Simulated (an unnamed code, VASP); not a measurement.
# Two plane-wave programs on HfN

```
Hf N
1.0
     0.00000    2.39345    2.45482
     2.51619    0.00000    2.45482
     2.51619    2.39345    0.00000
Hf N
1 1
Direct
  0.00000 0.00000 0.00000
  0.75000 0.75000 0.75000
```

Change from the starting cell: strain +0.0250 x Voigt [1, -1, 0, 0, 0, 0], atoms carried along.

Alike in both runs: task single point; functional LDA; k mesh 16 × 16 × 16; occupations gaussian, width 0.15 eV; no spin polarisation.

```csv
,VASP,unnamed code
version,VASP 6.6.1,unnamed code
potentials or method,"VASP PAW LDA potentials, release 64 (Hf_pv, N)","scalar-relativistic, plane waves, PAW"
plane-wave cutoff (eV),520,420
valence electrons in the cell,15,31
```

The unnamed code gave:

- gap on the k mesh at the Fermi level (eV): none
- pressure (GPa): -9.6
- traceless stress, the component that is largest in VASP (GPa): -4.02

Q: Which values does VASP return?

A: gap on the k mesh at the Fermi level (eV): none; pressure (GPa): -9.9; traceless stress, the component that is largest in VASP (GPa): -4.00.

LDA's correlation is that of Perdew and Zunger in VASP and of Perdew and Wang (1992) in the unnamed code. A gap of «none» marks a metal or a gap that the smearing closes. VASP's potentials hold 15 valence electrons a cell and the unnamed code's 31, so a difference there can come from the potentials and not from the codes.

Spin-orbit coupling is off throughout.

Cost of the runs:

|  | VASP | unnamed code |
| --- | --- | --- |
| wall time | not given | 34 s |
| run on | 1 core | 1 thread |
| processor | Intel Xeon Platinum 8375C (Ice Lake) | Intel Xeon at 2.7 GHz |
| launch command | `mpirun -np 1 vasp_std > vasp.out` | `dft run input.yaml --threads 1 --pin off --max-ram 2560MiB --backend cpu --events-out ev --progress --plain --runs-dir out` |

Each run was timed once on a shared host, so it is rough. A time includes anything else that the run computed. The unnamed code was a development build.
